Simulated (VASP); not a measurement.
# SiO2 (P1) in VASP: notebook

Runs on SiO2. Level: LDA. Tasks: single point.

Program: VASP 6.6.1. These are calculated values, not measurements. Logs are shortened: lines on timing, memory, paths and dates and some standing lists are left out, and cuts for length are marked.

## Step 1: The cell of the first run

The typed cell holds 6 atoms: a = 5.074 Å, b = 4.994 Å, c = 5.042 Å, α = 122.96°, β = 123.41°, γ = 83.94°.

## Step 2: Single point, LDA

INCAR reads:

```
SYSTEM = SiO2
  PREC = Accurate
  ENCUT = 520
  EDIFF = 1E-6
  ISMEAR = 0
  SIGMA = 0.02
  LREAL = .FALSE.
  LASPH = .TRUE.
  NELM = 80
  ALGO = Normal
  ISIF = 2
  LWAVE = .FALSE.
  LCHARG = .FALSE.
  GGA = CA
  NBANDS = 25
```

KPOINTS reads:

```
regular mesh
0
G
  1 1 1
  0 0 0
```

POSCAR reads:

```
SiO2
1.0
   -2.3885848797      2.4146137571      3.7697606263
    2.3704856368     -2.3478870885      3.7159729780
    2.4211115729      2.3804137817     -3.7274496093
Si O
2 4
Direct
   -0.0307515946     -0.0022305666     -0.0007496808
    0.7266070421      0.2897720004      0.5390523173
    0.9500067252      0.6383290985      0.8484468233
    0.3664321211      0.2330867362      0.3625046623
    0.7375185214      0.1218099156      0.1393711296
    0.8822663358      0.0196771364      0.6449320950
```

Potentials or basis: VASP PAW LDA potentials, release 64 (Si, O).

Command:

```console
cat potpaw_LDA.64/Si/POTCAR potpaw_LDA.64/O/POTCAR > POTCAR
mpirun -np 1 vasp_gam > vasp.out
```

OUTCAR:

```text
SYSTEM = SiO2
   PREC = Accurate
   ENCUT = 520
   EDIFF = 1E-6
   ISMEAR = 0
   LREAL = .FALSE.
   LASPH = .TRUE.
   NELM = 80
   ISIF = 2
   GGA = CA

 ion  position               nearest neighbor table
   1  0.969  0.998  0.999-   3 1.51   5 1.60   6 1.65   4 1.70   2 2.87   2 3.03   2 3.11
   2  0.727  0.290  0.539-   4 1.50   3 1.50   6 1.68   5 1.74   1 2.87   1 3.03   1 3.11
   3  0.950  0.638  0.848-   2 1.50   1 1.51
   4  0.366  0.233  0.363-   2 1.50   1 1.70
   5  0.738  0.122  0.139-   1 1.60   2 1.74
   6  0.882  0.020  0.645-   1 1.65   2 1.68

  LATTYP: Found a triclinic cell.
 ALAT       =     5.0741297286
 B/A-ratio  =     1.3269236942
 C/A-ratio  =     0.9936731632
 COS(alpha) =     0.0113706310
 COS(beta)  =     0.5506136748
 COS(gamma) =     0.6752660959

  Lattice vectors:

 A1 = (  -2.3885848797,   2.4146137571,   3.7697606263)
 A2 = (  -4.7590705165,   4.7625008456,   0.0537876483)
 A3 = (  -2.4211115729,  -2.3804137817,   3.7274496093)

Analysis of symmetry for initial positions (statically):
=====================================================================
 Subroutine PRICEL returns:
 Original cell was already a primitive cell.

 Routine SETGRP: Setting up the symmetry group for a
 triclinic supercell.

 Subroutine GETGRP returns: Found  1 space group operations
 (whereof  1 operations were pure point group operations)
 out of a pool of  2 trial point group operations.

The static configuration has the point symmetry C_1 .

Analysis of symmetry for dynamics (positions and initial velocities):
=====================================================================
 Subroutine PRICEL returns:
 Original cell was already a primitive cell.

 Routine SETGRP: Setting up the symmetry group for a
 triclinic supercell.

 Subroutine GETGRP returns: Found  1 space group operations
 (whereof  1 operations were pure point group operations)
 out of a pool of  2 trial point group operations.

The dynamic configuration has the point symmetry C_1 .

 Subroutine INISYM returns: Found  1 space group operations
 (whereof  1 operations are pure point group operations),
 and found     1 'primitive' translations

----------------------------------------------------------------------------------------

                                     Primitive cell

  volume of cell :      85.9843

  direct lattice vectors                    reciprocal lattice vectors
    -2.388584880  2.414613757  3.769760626    -0.001092322  0.207394354  0.131736119
     2.370485637 -2.347887088  3.715972978     0.209037566 -0.002601421  0.134116048
     2.421111573  2.380413782 -3.727449609     0.207289229  0.207155117 -0.001345358

  length of vectors
     5.074129729  4.994019534  5.042026538     0.245699036  0.248375896  0.293059511

  position of ions in fractional coordinates (direct lattice)
     0.969248405  0.997769433  0.999250319
     0.726607042  0.289772000  0.539052317
     0.950006725  0.638329099  0.848446823
     0.366432121  0.233086736  0.362504662
     0.737518521  0.121809916  0.139371130
     0.882266336  0.019677136  0.644932095

  ion indices of the primitive-cell ions
   primitive index   ion index
                 1           1
                 2           2
                 3           3
                 4           4
                 5           5
                 6           6

----------------------------------------------------------------------------------------

 KPOINTS: regular mesh

Automatic generation of k-mesh.
 Grid dimensions read from file:
 generate k-points for:    1    1    1

 Generating k-lattice:

  Cartesian coordinates                     Fractional coordinates (reciprocal lattice)
    -0.001092322  0.207394354  0.131736119     1.000000000  0.000000000  0.000000000
     0.209037566 -0.002601421  0.134116048     0.000000000  1.000000000 -0.000000000
     0.207289229  0.207155117 -0.001345358     0.000000000  0.000000000  1.000000000

  Length of vectors
     0.245699036  0.248375896  0.293059511

  Shift w.r.t. Gamma in fractional coordinates (k-lattice)
     0.000000000  0.000000000  0.000000000

 Subroutine IBZKPT returns following result:
 ===========================================

 Found      1 irreducible k-points:

 Following reciprocal coordinates:
            Coordinates               Weight
  0.000000  0.000000  0.000000      1.000000
   k-points           NKPTS =      1   k-points in BZ     NKDIM =      1   number of bands    NBANDS=     25
   number of dos      NEDOS =    301   number of ions     NIONS =      6
   total plane-waves  NPLWV =  64000
   dimension x,y,z NGX =    40 NGY =   40 NGZ =   40
   dimension x,y,z NGXF=    80 NGYF=   80 NGZF=   80
   ions per type =               2   4
   NGX,Y,Z   is equivalent  to a cutoff of  13.11, 13.32, 13.19 a.u.
   NGXF,Y,Z  is equivalent  to a cutoff of  26.21, 26.63, 26.38 a.u.
 SYSTEM =  SiO2
   PREC   = accura    normal or accurate (medium, high low for compatibility)
   ISTART =      0    job   : 0-new  1-cont  2-samecut
   ICHARG =      2    charge: 1-file 2-atom 10-const
   ISPIN  =      1    spin polarized calculation?
   LNONCOLLINEAR =      F non collinear calculations
   LSORBIT =      F    spin-orbit coupling
   LASPH  =      T    aspherical Exc in radial PAW
   ENCUT  =  520.0 eV  38.22 Ry    6.18 a.u.   9.43  9.29  9.37*2*pi/ulx,y,z
   NELM   =     80;   NELMIN=  2; NELMDL= -5     # of ELM steps
   EDIFF  = 0.1E-05   stopping-criterion for ELM
   LREAL  =      F    real-space projection
   EDIFFG = 0.1E-04   stopping-criterion for IOM
   NSW    =      0    number of steps for IOM
   IBRION =     -1    ionic relax: 0-MD 1-quasi-New 2-CG
   NFREE  =      0    steps in history (QN), initial steepest desc. (CG)
   ISIF   =      2    stress and relaxation
   ISYM   =      2    0-nonsym 1-usesym 2-fastsym
   POTIM  = 0.5000    time-step for ionic-motion
   TEBEG  =    0.0;   TEEND  =   0.0 temperature during run
   PSTRESS=    0.0 pullay stress
   NELECT =      32.0000    total number of electrons
   NUPDOWN=      -1.0000    fix difference up-down
   EMIN   =  10.00;   EMAX   =-10.00  energy-range for DOS
   EFERMI =   0.00;   METHOD = LEGACY
   ISMEAR =     0;   SIGMA  =   0.02  broadening in eV -4-tet -1-fermi 0-gaus
   EFERMI_NEDOS =   21; number of points for ismear=-14 and -15
   IALGO  =     38    algorithm
   IMIX   =      4    mixing-type and parameters
     AMIX     =   0.40;   BMIX     =  1.00
     AMIX_MAG =   1.60;   BMIX_MAG =  1.00
  volume/ion in A,a.u.               =      14.33        96.71
  Fermi-wavevector in a.u.,A,eV,Ry     =   1.177566  2.225277 18.866669  1.386661
  Thomas-Fermi vector in A             =   2.313910
   LORBIT       =      0    0 simple, 1 ext, 2 COOP (PROOUT), +10 PAW based schemes
   GGA     = CA    functional components
   LHFCALC =     F    Hartree Fock is set to
   AEXX    =    0.0000 exact exchange contribution
   IVDW    =     0    specifies the selected vdW correction
   LEPSILON=     F    determine dielectric tensor
   LRPA    =     F    only Hartree local field effects (RPA)
 non-spin polarized calculation
 Gauss-broadening in eV      SIGMA  =   0.02
  energy-cutoff  :      520.00
  volume of cell :       85.98
 maximum number of plane-waves:      1159
 NGX is ok and might be reduce to    40
   NGX = 19   NGY = 19   NGZ = 19

 number of electron      32.0000002 magnetization

 Free energy of the ion-electron system (eV)
  ---------------------------------------------------
  ext. energy  EPLUGINS =         0.00000000
  ---------------------------------------------------
  free energy    TOTEN  =       -48.93523065 eV

  energy without entropy =      -48.93523065  energy(sigma->0) =      -48.93523065

 E-fermi :   0.1604     XC(G=0):  -8.9174

 val. band max:       -0.0132303202   @ k =   0.0000   0.0000   0.0000
 cond. band min:       5.2830587111   @ k =   0.0000   0.0000   0.0000
 fundamental gap:      5.2962890313
 Fermi energy:         0.1603741230

 k-point     1 :       0.0000    0.0000    0.0000
  band No.  band energies     occupation
      1     -19.7763      2.00000
      2     -17.7521      2.00000
      3     -16.7481      2.00000
      4     -16.3002      2.00000
      5      -9.6414      2.00000
      6      -6.1528      2.00000
[... 17 lines left out ...]
     24      12.6583      0.00000
     25      13.2542      0.00000

------------------------ aborting loop because EDIFF is reached ----------------------------------------

  FORCE on cell =-STRESS in cart. coord.  units (eV):
  Direction    XX          YY          ZZ          XY          YZ          ZX
  --------------------------------------------------------------------------------------
  -------------------------------------------------------------------------------------
  Total        5.3324245      2.0567264      3.1555569     -2.0794263      2.6900294      7.1295732
  in kB       99.3610836     38.3237618     58.7986855    -38.7467378     50.1243355    132.8480357
  external PRESSURE =      65.4945103 kB  Pullay stress =       0.0000000 kB

 VOLUME and BASIS-vectors are now :
 -----------------------------------------------------------------------------
  energy-cutoff  :      520.00
  volume of cell :       85.98
      direct lattice vectors                 reciprocal lattice vectors
    -2.388584880  2.414613757  3.769760626    -0.001092322  0.207394354  0.131736119
     2.370485637 -2.347887088  3.715972978     0.209037566 -0.002601421  0.134116048
     2.421111573  2.380413782 -3.727449609     0.207289229  0.207155117 -0.001345358

 POSITION                                       TOTAL-FORCE (eV/Angst)
 -----------------------------------------------------------------------------------
      2.46936      2.37634      3.63686         3.761409     -0.856971      4.300547
      0.25644      2.35729      1.80663        -7.698338      1.756478     -0.221905
      1.29816      2.81483      2.79077        -0.224353      3.916089     -0.282706
      0.55494      1.20044      0.89629         2.405991     -3.691464     -3.503856
     -1.13544      1.82659      2.71341         1.303772     -1.022580     -0.068436
     -0.49927      3.61934      0.99510         0.451519     -0.101552     -0.223644
 -----------------------------------------------------------------------------------
    total drift:                                0.001108     -0.000135     -0.000128

  FREE ENERGIE OF THE ION-ELECTRON SYSTEM (eV)
  ---------------------------------------------------
  free  energy   TOTEN  =       -48.9352306483 eV

  energy  without entropy=      -48.9352306483  energy(sigma->0) =      -48.93523065
```

Wall time 4.8 s (1 thread of Intel Xeon Platinum 8488C (Sapphire Rapids), shared host); peak memory 0.17 GiB.

Results:

```yaml
Free_energy: -48.9352 eV
Pressure: 6.5 GPa
Largest_force: 7.899 eV/Å
Band_gap_on_the_k_mesh: 5.30 eV
```

Forces in eV/Å, atoms in the order of the input:
```
Si   3.761 -0.857  4.301
Si  -7.698  1.756 -0.222
O   -0.224  3.916 -0.283
O    2.406 -3.691 -3.504
O    1.304 -1.023 -0.068
O    0.452 -0.102 -0.224
```

Caveat: the k points lie up to 1.84 Å⁻¹ apart; forces of over 1 eV/Å act on the atoms, so gaps and moduli don't describe the material at rest.

## Step 3: Single point, LDA

INCAR reads:

```
PREC = Accurate
ENCUT = 520
EDIFF = 1E-6
ISMEAR = 0
SIGMA = 0.02
LREAL = F
LASPH = T
NELM = 100
ALGO = Normal
ISIF = 2
LWAVE = F
LCHARG = F
GGA = CA
NBANDS = 25
```

KPOINTS reads:

```
Automatic mesh
0
Gamma
  2 2 2
```

POSCAR is that of step 2.

Potentials or basis: VASP PAW LDA potentials, release 64 (Si, O).

Command:

```console
cat potpaw_LDA.64/Si/POTCAR potpaw_LDA.64/O/POTCAR > POTCAR
mpirun -np 1 vasp_std > vasp.out
```

OUTCAR:

```text
PREC = Accurate
   ENCUT = 520
   EDIFF = 1E-6
   ISMEAR = 0
   LREAL = F
   LASPH = T
   NELM = 100
   ISIF = 2
   GGA = CA

 ion  position               nearest neighbor table
   1  0.969  0.998  0.999-   3 1.51   5 1.60   6 1.65   4 1.70   2 2.87   2 3.03   2 3.11
   2  0.727  0.290  0.539-   4 1.50   3 1.50   6 1.68   5 1.74   1 2.87   1 3.03   1 3.11
   3  0.950  0.638  0.848-   2 1.50   1 1.51
   4  0.366  0.233  0.363-   2 1.50   1 1.70
   5  0.738  0.122  0.139-   1 1.60   2 1.74
   6  0.882  0.020  0.645-   1 1.65   2 1.68

  LATTYP: Found a triclinic cell.
 ALAT       =     5.0741297286
 B/A-ratio  =     1.3269236942
 C/A-ratio  =     0.9936731632
 COS(alpha) =     0.0113706310
 COS(beta)  =     0.5506136748
 COS(gamma) =     0.6752660959

  Lattice vectors:

 A1 = (  -2.3885848797,   2.4146137571,   3.7697606263)
 A2 = (  -4.7590705165,   4.7625008456,   0.0537876483)
 A3 = (  -2.4211115729,  -2.3804137817,   3.7274496093)

Analysis of symmetry for initial positions (statically):
[... 165 lines left out ...]
 E-fermi :  -0.0270     XC(G=0):  -8.9689

 val. band max:       -0.2127899863   @ k =   0.0000   0.0000   0.0000
 cond. band min:       5.2102425298   @ k =   0.0000   0.0000   0.0000
 fundamental gap:      5.4230325161
 Fermi energy:        -0.0269766520

 k-point     1 :       0.0000    0.0000    0.0000
  band No.  band energies     occupation
      1     -19.9008      2.00000
      2     -17.9020      2.00000
      3     -16.9079      2.00000
      4     -16.4562      2.00000
      5      -9.7397      2.00000
      6      -6.2921      2.00000
[... 213 lines left out ...]
     24      12.3652      0.00000
     25      13.0500      0.00000

------------------------ aborting loop because EDIFF is reached ----------------------------------------

  FORCE on cell =-STRESS in cart. coord.  units (eV):
  Direction    XX          YY          ZZ          XY          YZ          ZX
  --------------------------------------------------------------------------------------
  -------------------------------------------------------------------------------------
  Total        4.3458945      1.5110181      3.0589563     -2.2996038      2.6822398      6.6364204
  in kB       80.9786970     28.1553720     56.9986911    -42.8493884     49.9791892    123.6589334
  external PRESSURE =      55.3775867 kB  Pullay stress =       0.0000000 kB

 VOLUME and BASIS-vectors are now :
 -----------------------------------------------------------------------------
  energy-cutoff  :      520.00
  volume of cell :       85.98
      direct lattice vectors                 reciprocal lattice vectors
    -2.388584880  2.414613757  3.769760626    -0.001092322  0.207394354  0.131736119
     2.370485637 -2.347887088  3.715972978     0.209037566 -0.002601421  0.134116048
     2.421111573  2.380413782 -3.727449609     0.207289229  0.207155117 -0.001345358

 POSITION                                       TOTAL-FORCE (eV/Angst)
 -----------------------------------------------------------------------------------
      2.46936      2.37634      3.63686         3.907650     -0.738172      4.334275
      0.25644      2.35729      1.80663        -7.928130      1.946045     -0.144375
      1.29816      2.81483      2.79077        -0.364039      2.690136     -0.075735
      0.55494      1.20044      0.89629         1.048692     -4.017432     -3.640707
     -1.13544      1.82659      2.71341         1.520025      0.514076     -0.170542
     -0.49927      3.61934      0.99510         1.815802     -0.394653     -0.302915
 -----------------------------------------------------------------------------------
    total drift:                                0.001047      0.000518     -0.000236

  FREE ENERGIE OF THE ION-ELECTRON SYSTEM (eV)
  ---------------------------------------------------
  free  energy   TOTEN  =       -50.6463491353 eV

  energy  without entropy=      -50.6463491353  energy(sigma->0) =      -50.64634914
```

OSZICAR:

```text
N       E                     dE             d eps       ncg     rms          rms(c)
DAV:   1     0.174837854932E+03    0.17484E+03   -0.16357E+04   400   0.115E+03
DAV:   2    -0.457009889636E+02   -0.22054E+03   -0.21067E+03   549   0.273E+02
DAV:   3    -0.576845649658E+02   -0.11984E+02   -0.11940E+02   536   0.662E+01
DAV:   4    -0.577991129937E+02   -0.11455E+00   -0.11451E+00   488   0.747E+00
DAV:   5    -0.578005388815E+02   -0.14259E-02   -0.14257E-02   528   0.813E-01    0.223E+01
DAV:   6    -0.508638734793E+02    0.69367E+01   -0.21318E+01   518   0.293E+01    0.117E+01
DAV:   7    -0.507314699791E+02    0.13240E+00   -0.85749E-01   512   0.510E+00    0.385E+00
DAV:   8    -0.506589034168E+02    0.72567E-01   -0.57041E-02   520   0.186E+00    0.156E+00
DAV:   9    -0.506457658354E+02    0.13138E-01   -0.21434E-02   536   0.112E+00    0.236E-01
DAV:  10    -0.506461443263E+02   -0.37849E-03   -0.13253E-03   463   0.283E-01    0.105E-01
DAV:  11    -0.506463262225E+02   -0.18190E-03   -0.19945E-04   488   0.942E-02    0.410E-02
DAV:  12    -0.506463422839E+02   -0.16061E-04   -0.59540E-05   502   0.731E-02    0.151E-02
DAV:  13    -0.506463488161E+02   -0.65322E-05   -0.99799E-06   448   0.242E-02    0.970E-03
DAV:  14    -0.506463491353E+02   -0.31922E-06   -0.46665E-06   512   0.164E-02
   1 F= -.50646349E+02 E0= -.50646349E+02  d E =-.459823E-40
```

stdout:

```text
POSCAR found type information on POSCAR SiO
 POSCAR found :  2 types and       6 ions
 scaLAPACK will be used
 LDA part: xc-table for (Slater(with rela. corr.)+CA(PZ))
 , standard interpolation
 POSCAR, INCAR and KPOINTS ok, starting setup
 FFT: planning ... GRIDC
 FFT: planning ... GRID_SOFT
 FFT: planning ... GRID
 WAVECAR not read
 entering main loop
```

It took 18 s on 1 thread of Intel Xeon Platinum 8488C (Sapphire Rapids), shared host; peak memory 0.15 GiB.

Results:

```
Free energy            : -50.6463 eV
Pressure               : 5.5 GPa
Largest force          : 8.165 eV/Å
Band gap on the k mesh : 5.42 eV, direct
```

Forces on the atoms (eV/Å):
```
Si   3.908 -0.738  4.334
Si  -7.928  1.946 -0.144
O   -0.364  2.690 -0.076
O    1.049 -4.017 -3.641
O    1.520  0.514 -0.171
O    1.816 -0.395 -0.303
```

Stress tensor (GPa, compression positive):
```
 8.10 -4.28 12.37
-4.28  2.82  5.00
12.37  5.00  5.70
```

Caveat: the k points lie up to 0.92 Å⁻¹ apart; forces of over 1 eV/Å act on the atoms, so gaps and moduli don't describe the material at rest. As with any semilocal functional, this LDA gap is likely too small.

(Part 1 of 2 ends here.)
